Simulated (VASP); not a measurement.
Write the native input for VASP 6.6.1 that does the following.

```yaml
Task: single point
Functional: PBEsol
Potentials_or_basis: VASP PAW PBE potentials, release 64 (Y_sv)
Cutoff: 520 eV
k_mesh: 14 × 14 × 10
Occupations: gaussian, width 0.1 eV
Spin: no spin polarisation
Dipole_correction: no
Further_INCAR_settings: ALGO = Fast; EDIFF = 1e-07; NBANDS = 18
```

The structure of Y lies in POSCAR:

```
Y
1.0
    2.5382418028      2.5382418028      0.0000000000
   -2.5382418028      2.5382418028      0.0000000000
    0.0000000000      0.0000000000      5.0764836057
Y
2
Direct
    0.0000000000      0.0000000000      0.0000000000
    0.5000000000      0.5000000000      0.5000000000
```

This isn't the form of Y at room conditions, which is hcp.

This cell differs from its parent crystal: equal strain along all axes, cell held: +2.0 %.

These files were run (other wordings do the same):

INCAR

```
SYSTEM = Y
  PREC = Accurate
  ENCUT = 520
  EDIFF = 1E-7
  ISMEAR = 0
  SIGMA = 0.1
  LREAL = .False.
  LASPH = .True.
  NELM = 100
  ALGO = Fast
  ISIF = 2
  LWAVE = .False.
  LCHARG = .False.
  GGA = PS
  NBANDS = 18
```

KPOINTS

```
Automatic mesh
0
Gamma
  14 14 10
  0 0 0
```

Potentials or basis: VASP PAW PBE potentials, release 64 (Y_sv).

Command:

```console
$ cat potpaw_PBE.64/Y_sv/POTCAR > POTCAR
$ mpirun -np 1 vasp_std > vasp.out
```

Results of the run:

| Quantity | Value |
| --- | --- |
| Pressure | -2.4 GPa |
| Band gap on the k mesh | zero (bands 11 and 12 overlap by 1.48 eV) |

Caveat: the cell differs from its parent crystal (equal strain along all axes, cell held: +2.0 %); the PAW data sets were made with another functional, which shifts forces and pressure a little.

It took 3.9 min on 1 thread of Intel(R) Xeon(R) 6975P-C (Granite Rapids), with other jobs on the host, peak memory 0.37 GiB.
